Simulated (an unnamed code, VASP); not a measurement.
**One calculation of AlN, two programs**

Contents of INCAR:

```
ALGO     = Normal         # electronic algorithm
EDIFF    = 1E-6           # SCF threshold, eV
ENCUT    = 600            # plane-wave cutoff, eV
GGA_COMPAT= F            
ISIF     = 2              # what is computed and relaxed
ISMEAR   = 0              # smearing method
LASPH    = T              # aspherical terms in the spheres
LCHARG   = T              # write CHGCAR
LELF     = T              # ELF
LREAL    = F              # projectors in reciprocal space
LVHAR    = T            
LWAVE    = F              # write WAVECAR
NBANDS   = 11             # bands
NELM     = 120            # most SCF steps
PREC     = Accurate       # precision mode
SIGMA    = 0.1            # smearing width, eV
```

The input KPOINTS:

```
k-points
0
Gamma
  8 8 8
```

Contents of POSCAR:

```
AlN
1.0
    0.0000000000      2.1900000000      2.1900000000
    2.1900000000      0.0000000000      2.1900000000
    2.1900000000      2.1900000000      0.0000000000
Al N
1 1
Direct
    0.0000000000      0.0000000000      0.0000000000
    0.2500000000      0.2500000000      0.2500000000
```

Input for the unnamed code:

```yaml
crystal:
  lattice:
    - [0.0, 2.19, 2.19]
    - [2.19, 0.0, 2.19]
    - [2.19, 2.19, 0.0]
  atoms:
    - { symbol: Al, position: [0.0, 0.0, 0.0] }
    - { symbol: "N", position: [0.25, 0.25, 0.25] }
basis:
  ecutwfc: 420
kpoints:
  mp_grid: { grid: [8, 8, 8] }
hamiltonian:
  xc: lda
  pseudopotentials: { kind: paw, paw: { folder: soft_1 } }
scf:
  occupations: { method: gaussian, width: 0.1 }
output:
  forces: true
  stress: true
  eigenvalues: true
```

Alike in both runs: task single point; functional LDA; k mesh 8 × 8 × 8; occupations gaussian, width 0.1 eV; no spin polarisation.

|  | VASP | unnamed code |
| --- | --- | --- |
| version | VASP 6.6.1 | unnamed code |
| potentials or method | VASP PAW LDA potentials, release 64 (Al, N), cutoff 600 eV | scalar-relativistic, plane waves, PAW |
| valence electrons in the cell | 8 | 8 |

The unnamed code gave:

| Property | Result |
| --- | --- |
| gap on the k mesh at the Fermi level (eV) | 3.24 |
| least direct gap on the mesh (eV) | 4.15 |
| pressure (GPa) | -5.2 |

Task: Which values does VASP return?

Result: gap on the k mesh at the Fermi level (eV): 3.22; least direct gap on the mesh (eV): 4.16; pressure (GPa): -4.7.

LDA's correlation is that of Perdew and Zunger in VASP and of Perdew and Wang (1992) in the unnamed code.

Cost of the runs:

- unnamed code: 0.52 s of wall time on 2 threads of an Intel Xeon Platinum 8259CL (Skylake/Cascade Lake), started by `dft run input.yaml --threads 2 --pin off --max-ram 5120MiB --backend cpu --events-out ev --progress --plain --runs-dir out`.

Each time is that of a single run on a host shared with other jobs, which can slow it. A time includes anything else that the run computed. The unnamed code was a development build.
